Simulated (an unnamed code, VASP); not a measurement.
# Two plane-wave programs on PbS

```xyz
2
Lattice="0.0000 2.9233 2.9233 2.9233 0.0000 2.9233 2.9233 2.9233 0.0000" Properties=species:S:1:pos:R:3 pbc="T T T"
Pb    2.9233    2.9233    2.9233
S     0.0000    0.0000    0.0000
```

Alike in both runs: functional LDA; k mesh 10 × 10 × 10; occupations gaussian, width 0.02 eV; no spin polarisation.

The unnamed code relaxed the structure, and its values are those at the end. VASP's run is a single point on that final structure, the one shown.

|  | VASP | unnamed code |
| --- | --- | --- |
| version | VASP 6.6.1 | unnamed code |
| potentials or method | VASP PAW LDA potentials, release 64 (Pb_d, S), cutoff 500 eV | scalar-relativistic, plane waves, PAW |
| valence electrons in the cell | 20 | 20 |

VASP gave:

* gap on the k mesh at the Fermi level (eV): 0.04
* least direct gap on the mesh (eV): 0.04
* pressure (GPa): 0.0

Q: What did the unnamed code give for the same quantities?

A: gap on the k mesh at the Fermi level (eV): 0.07; least direct gap on the mesh (eV): 0.07; pressure (GPa): 0.0.

LDA's correlation is that of Perdew and Zunger in VASP and of Perdew and Wang (1992) in the unnamed code.

Spin-orbit coupling is off throughout.

Cost of the runs:

|  | unnamed code | VASP |
| --- | --- | --- |
| wall time | 6.1 s | not given |
| run on | 2 threads | 1 core |
| processor | Arm Neoverse V1 | Intel Xeon Platinum 8559C (Emerald Rapids) |
| launch command | `dft run input.yaml --threads 2 --pin off --max-ram 5120MiB --backend cpu --events-out ev --progress --plain --runs-dir out` | `mpirun -np 1 vasp_std > vasp.out` |

Each time is that of a single run on a host shared with other jobs, which can slow it. The unnamed code's time covers its whole relaxation, of 5 steps. The unnamed code was a development build. These times show the scale of the cost.
